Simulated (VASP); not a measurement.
# Mg2Ga2O3 (P-1) in VASP: single point with PBE

Aim: the single point of Mg2Ga2O3 with PBE.

All numbers are computed with VASP 6.6.1; they aren't measurements. Logs are shortened: lines on timing, memory, paths and dates and some standing lists are left out, and cuts for length are marked.

**1. The cell of the first run**

The typed cell holds 7 atoms: a = 2.951 Å, b = 5.421 Å, c = 7.459 Å, α = 110.02°, β = 90.12°, γ = 105.94°.

**2. Single point, PBE (atoms taken out)**

INCAR reads:

```
ALGO     = Normal         # electronic algorithm
EDIFF    = 1E-6           # SCF threshold, eV
ENCUT    = 520            # plane-wave cutoff, eV
GGA      = PE             # functional
ISIF     = 2              # what is computed and relaxed
ISMEAR   = 0              # smearing method
LASPH    = True           # aspherical terms in the spheres
LCHARG   = False          # write CHGCAR
LREAL    = False          # projectors in reciprocal space
LWAVE    = False          # write WAVECAR
NBANDS   = 33             # bands
NELM     = 100            # most SCF steps
PREC     = Accurate       # precision mode
SIGMA    = 0.1            # smearing width, eV
```

KPOINTS reads:

```
k-points
0
Gamma
  12 6 6
```

POSCAR reads:

```
Mg2Ga2O3
1.0
    2.9509359812     -0.0294637587      0.0296722118
   -1.4362675961      5.2269974598     -0.0077341368
   -0.1123169088     -2.6690625031      6.9646294521
Mg Ga O
2 2 3
Direct
    0.6163300166      0.2327610130      0.4552293520
    0.3836699834      0.7672389870      0.5447706480
    0.8407577097      0.6784794846      0.9319770785
    0.1592422903      0.3215205154      0.0680229215
    0.8049419839      0.6083645993      0.6759735074
    0.0000000000      0.0000000000      0.5000000000
    0.1950580161      0.3916354007      0.3240264926
```

Potentials or basis: VASP PAW PBE potentials, release 64 (Mg, Ga_d, O).

Started as:

```bash
cat potpaw_PBE.64/Mg/POTCAR potpaw_PBE.64/Ga_d/POTCAR potpaw_PBE.64/O/POTCAR > POTCAR
mpirun -np 1 vasp_std > vasp.out
```

OUTCAR:

```text
EDIFF = 1E-6
   ENCUT = 520
   GGA = PE
   ISIF = 2
   ISMEAR = 0
   LASPH = True
   LREAL = False
   NELM = 100
   PREC = Accurate

 ion  position               nearest neighbor table
   1  0.616  0.233  0.455-   6 2.01   6 2.01   5 2.06   7 2.10   7 2.10   2 2.74   2 3.01   2 3.01

   2  0.384  0.767  0.545-   6 2.01   6 2.01   7 2.06   5 2.10   5 2.10   1 2.74   1 3.01   1 3.01

   3  0.841  0.678  0.932-   5 1.81   4 2.83   4 2.83
   4  0.159  0.322  0.068-   7 1.81   3 2.83   3 2.83
   5  0.805  0.608  0.676-   3 1.81   1 2.06   2 2.10   2 2.10
   6  0.000  0.000  0.500-   1 2.01   2 2.01   2 2.01   1 2.01
   7  0.195  0.392  0.324-   4 1.81   2 2.06   1 2.10   1 2.10

  LATTYP: Found a triclinic cell.
 ALAT       =     5.4137840897
 B/A-ratio  =     1.3778523181
 C/A-ratio  =     0.5451329769
 COS(alpha) =     0.0020960562
 COS(beta)  =     0.2702078754
 COS(gamma) =     0.3439487943

  Lattice vectors:

 A1 = (  -1.5146683851,  -5.1975337011,  -0.0219380750)
 A2 = (  -0.1123169088,  -2.6690625031,   6.9646294521)
 A3 = (  -2.9509359812,   0.0294637587,  -0.0296722118)

Analysis of symmetry for initial positions (statically):
=====================================================================
 Subroutine PRICEL returns:
 Original cell was already a primitive cell.

 Routine SETGRP: Setting up the symmetry group for a
 triclinic supercell.

 Subroutine GETGRP returns: Found  2 space group operations
 (whereof  2 operations were pure point group operations)
 out of a pool of  2 trial point group operations.

The static configuration has the point symmetry S_2 .

Analysis of symmetry for dynamics (positions and initial velocities):
=====================================================================
 Subroutine PRICEL returns:
 Original cell was already a primitive cell.

 Routine SETGRP: Setting up the symmetry group for a
 triclinic supercell.

 Subroutine GETGRP returns: Found  2 space group operations
 (whereof  2 operations were pure point group operations)
 out of a pool of  2 trial point group operations.

The dynamic configuration has the point symmetry S_2 .

 Subroutine INISYM returns: Found  2 space group operations
 (whereof  2 operations are pure point group operations),
 and found     1 'primitive' translations

----------------------------------------------------------------------------------------

                                     Primitive cell

  volume of cell :     107.2017

  direct lattice vectors                    reciprocal lattice vectors
     2.950935981 -0.029463759  0.029672212     0.339392643  0.093318886  0.041236002
    -1.436267596  5.226997460 -0.007734137     0.001175422  0.191746161  0.073502045
    -0.112316909 -2.669062503  6.964629452    -0.001444648 -0.000184645  0.143488597

  length of vectors
     2.951232237  5.420740436  7.459394958     0.354395525  0.205354626  0.143495988

  position of ions in fractional coordinates (direct lattice)
     0.616330017  0.232761013  0.455229352
     0.383669983  0.767238987  0.544770648
     0.840757710  0.678479485  0.931977078
     0.159242290  0.321520515  0.068022922
     0.804941984  0.608364599  0.675973507
     0.000000000  0.000000000  0.500000000
     0.195058016  0.391635401  0.324026493

  ion indices of the primitive-cell ions
   primitive index   ion index
                 1           1
                 2           2
                 3           3
                 4           4
                 5           5
                 6           6
                 7           7

----------------------------------------------------------------------------------------

 KPOINTS: k-points

Automatic generation of k-mesh.
 Grid dimensions read from file:
 generate k-points for:   12    6    6

 Generating k-lattice:

  Cartesian coordinates                     Fractional coordinates (reciprocal lattice)
     0.028282720  0.007776574  0.003436333     0.083333333 -0.000000000  0.000000000
     0.000195904  0.031957693  0.012250341     0.000000000  0.166666667  0.000000000
    -0.000240775 -0.000030774  0.023914766    -0.000000000  0.000000000  0.166666667

  Length of vectors
     0.029532960  0.034225771  0.023915998

  Shift w.r.t. Gamma in fractional coordinates (k-lattice)
     0.000000000  0.000000000  0.000000000

 Subroutine IBZKPT returns following result:
 ===========================================

 Found    220 irreducible k-points:

 Following reciprocal coordinates:
            Coordinates               Weight
  0.000000  0.000000  0.000000      1.000000
  0.083333  0.000000  0.000000      2.000000
  0.166667  0.000000  0.000000      2.000000
  0.250000  0.000000  0.000000      2.000000
  0.333333  0.000000  0.000000      2.000000
  0.416667  0.000000  0.000000      2.000000
[... 16 lines left out ...]
  0.250000  0.333333  0.000000      2.000000
  0.333333  0.333333  0.000000      2.000000
 [... further k-points ...]
   k-points           NKPTS =    220   k-points in BZ     NKDIM =    220   number of bands    NBANDS=     33
   number of dos      NEDOS =    301   number of ions     NIONS =      7
   total plane-waves  NPLWV =  53760
   dimension x,y,z NGX =    24 NGY =   40 NGZ =   56
   dimension x,y,z NGXF=    48 NGYF=   80 NGZF=  112
   ions per type =               2   2   3
   NGX,Y,Z   is equivalent  to a cutoff of  13.52, 12.27, 12.48 a.u.
   NGXF,Y,Z  is equivalent  to a cutoff of  27.04, 24.53, 24.96 a.u.
 SYSTEM =  unknown system
   PREC   = accura    normal or accurate (medium, high low for compatibility)
   ISTART =      0    job   : 0-new  1-cont  2-samecut
   ICHARG =      2    charge: 1-file 2-atom 10-const
   ISPIN  =      1    spin polarized calculation?
   LNONCOLLINEAR =      F non collinear calculations
   LSORBIT =      F    spin-orbit coupling
   LASPH  =      T    aspherical Exc in radial PAW
   ENCUT  =  520.0 eV  38.22 Ry    6.18 a.u.   5.49 10.08 13.87*2*pi/ulx,y,z
   NELM   =    100;   NELMIN=  2; NELMDL= -5     # of ELM steps
   EDIFF  = 0.1E-05   stopping-criterion for ELM
   LREAL  =      F    real-space projection
[... 7 lines left out ...]
   TEBEG  =    0.0;   TEEND  =   0.0 temperature during run
   PSTRESS=    0.0 pullay stress
   NELECT =      48.0000    total number of electrons
   NUPDOWN=      -1.0000    fix difference up-down
   EMIN   =  10.00;   EMAX   =-10.00  energy-range for DOS
   EFERMI =   0.00;   METHOD = LEGACY
   ISMEAR =     0;   SIGMA  =   0.10  broadening in eV -4-tet -1-fermi 0-gaus
   EFERMI_NEDOS =   21; number of points for ismear=-14 and -15
   IALGO  =     38    algorithm
   IMIX   =      4    mixing-type and parameters
     AMIX     =   0.40;   BMIX     =  1.00
     AMIX_MAG =   1.60;   BMIX_MAG =  1.00
  volume/ion in A,a.u.               =      15.31       103.35
  Fermi-wavevector in a.u.,A,eV,Ry     =   1.252434  2.366756 21.341963  1.568590
  Thomas-Fermi vector in A             =   2.386334
   LORBIT       =      0    0 simple, 1 ext, 2 COOP (PROOUT), +10 PAW based schemes
   GGA     = PE    functional components
   LHFCALC =     F    Hartree Fock is set to
   AEXX    =    0.0000 exact exchange contribution
   IVDW    =     0    specifies the selected vdW correction
   LEPSILON=     F    determine dielectric tensor
   LRPA    =     F    only Hartree local field effects (RPA)
 non-spin polarized calculation
 Gauss-broadening in eV      SIGMA  =   0.10
  energy-cutoff  :      520.00
  volume of cell :      107.20
 maximum number of plane-waves:      2914
 NGX is ok and might be reduce to    24
   NGX = 11   NGY = 21   NGZ = 27

 number of electron      48.0000010 magnetization

 Free energy of the ion-electron system (eV)
  ---------------------------------------------------
  ext. energy  EPLUGINS =         0.00000000
  ---------------------------------------------------
  free energy    TOTEN  =       -35.94178701 eV

  energy without entropy =      -35.93733242  energy(sigma->0) =      -35.93955972

 E-fermi :   2.2164     XC(G=0):  -9.5092

 val. band max:        2.1973061322   @ k =  -0.4167   0.1667   0.1667
 cond. band min:       2.2254820191   @ k =  -0.4167   0.5000   0.1667
 fundamental gap:      0.0281758869
 Fermi energy:         2.2164210548

 k-point     1 :       0.0000    0.0000    0.0000
  band No.  band energies     occupation
      1     -16.0111      2.00000
      2     -15.5945      2.00000
      3     -13.8653      2.00000
      4     -12.2850      2.00000
      5     -12.2337      2.00000
      6     -12.1541      2.00000
[... 25 lines left out ...]
     32      12.7347      0.00000
     33      13.1942      0.00000

 k-point     2 :       0.0833    0.0000    0.0000
  band No.  band energies     occupation
      1     -15.9809      2.00000
      2     -15.5786      2.00000
      3     -13.8412      2.00000
      4     -12.2710      2.00000
      5     -12.2206      2.00000
      6     -12.1599      2.00000
[... 25 lines left out ...]
     32      12.3556      0.00000
     33      13.3167      0.00000

 k-point     3 :       0.1667    0.0000    0.0000
  band No.  band energies     occupation
      1     -15.8963      2.00000
      2     -15.5358      2.00000
      3     -13.7735      2.00000
      4     -12.2388      2.00000
      5     -12.1885      2.00000
      6     -12.1690      2.00000
[... 25 lines left out ...]
     32      12.3621      0.00000
     33      13.0065      0.00000

 k-point     4 :       0.2500    0.0000    0.0000
  band No.  band energies     occupation
      1     -15.7747      2.00000
      2     -15.4804      2.00000
      3     -13.6768      2.00000
      4     -12.2253      2.00000
      5     -12.1781      2.00000
      6     -12.1503      2.00000
[... 25 lines left out ...]
     32      12.3157      0.00000
     33      12.7323      0.00000

 k-point     5 :       0.3333    0.0000    0.0000
  band No.  band energies     occupation
      1     -15.6413      2.00000
      2     -15.4331      2.00000
      3     -13.5745      2.00000
      4     -12.2388      2.00000
      5     -12.2004      2.00000
      6     -12.1344      2.00000
[... 604 lines left out ...]
 k-point    22 :       0.1667    0.3333   -0.0000
  band No.  band energies     occupation
      1     -15.8629      2.00000
      2     -15.5439      2.00000
      3     -13.8104      2.00000
      4     -12.2696      2.00000
      5     -12.1903      2.00000
      6     -12.1519      2.00000
[... 25 lines left out ...]
     32      11.1274      0.00000
     33      11.5223      0.00000

 k-point    23 :       0.2500    0.3333    0.0000
  band No.  band energies     occupation
      1     -15.7486      2.00000
      2     -15.4877      2.00000
      3     -13.7033      2.00000
      4     -12.2468      2.00000
      5     -12.1897      2.00000
      6     -12.1558      2.00000
[... 25 lines left out ...]
     32      10.6917      0.00000
     33      11.7931      0.00000

 k-point    24 :       0.3333    0.3333    0.0000
  band No.  band energies     occupation
      1     -15.6237      2.00000
      2     -15.4396      2.00000
      3     -13.5895      2.00000
      4     -12.2542      2.00000
      5     -12.1864      2.00000
      6     -12.1605      2.00000
[... 25 lines left out ...]
     32      10.7032      0.00000
     33      11.8337      0.00000

 [... further k-points ...]
[... 5 lines left out ...]
  --------------------------------------------------------------------------------------
  -------------------------------------------------------------------------------------
  Total       -0.2079863     -0.1930041      0.0276882      0.0012034     -0.0188645      0.0047837
  in kB       -3.1084485     -2.8845341      0.4138131      0.0179861     -0.2819384      0.0714945
  external PRESSURE =      -1.8597232 kB  Pullay stress =       0.0000000 kB

 VOLUME and BASIS-vectors are now :
 -----------------------------------------------------------------------------
  energy-cutoff  :      520.00
  volume of cell :      107.20
      direct lattice vectors                 reciprocal lattice vectors
     2.950935981 -0.029463759  0.029672212     0.339392643  0.093318886  0.041236002
    -1.436267596  5.226997460 -0.007734137     0.001175422  0.191746161  0.073502045
    -0.112316909 -2.669062503  6.964629452    -0.001444648 -0.000184645  0.143488597

 POSITION                                       TOTAL-FORCE (eV/Angst)
 -----------------------------------------------------------------------------------
      1.43331     -0.01655      3.18699         0.000569      0.016237      0.004256
     -0.03096      2.54502      3.79958        -0.000569     -0.016237     -0.004256
      1.40187      1.03413      6.51057        -0.000315     -0.003091      0.044642
      0.00048      1.49434      0.47599         0.000315      0.003091     -0.044642
      1.42563      1.35199      4.72708         0.000511      0.016845     -0.061560
     -0.05616     -1.33453      3.48231         0.000000     -0.000000     -0.000000
     -0.02328      1.17648      2.25948        -0.000511     -0.016845      0.061560
 -----------------------------------------------------------------------------------
    total drift:                                0.000000     -0.000000      0.000000

  FREE ENERGIE OF THE ION-ELECTRON SYSTEM (eV)
  ---------------------------------------------------
  free  energy   TOTEN  =       -35.9417870146 eV

  energy  without entropy=      -35.9373324208  energy(sigma->0) =      -35.93955972
```

Run time: 11 min. Hardware: 1 thread of Intel Xeon Platinum 8488C (Sapphire Rapids), shared host; peak memory 0.73 GiB.

What came out:

| Property | Result |
| --- | --- |
| Free energy | -35.9418 eV |
| Pressure | -0.2 GPa |
| Largest force | 0.064 eV/Å |
| Band gap on the k mesh | zero (bands 24 and 25 overlap by 1.07 eV) |

Forces on the atoms (eV/Å):
```
Mg   0.001  0.016  0.004
Mg  -0.001 -0.016 -0.004
Ga   0.000 -0.003  0.045
Ga   0.000  0.003 -0.045
O    0.001  0.017 -0.062
O    0.000  0.000  0.000
O   -0.001 -0.017  0.062
```

Caveat: the cell differs from its parent crystal (atoms taken out).

The gap in the log of VASP goes by the Fermi energy; the results here count the filled bands.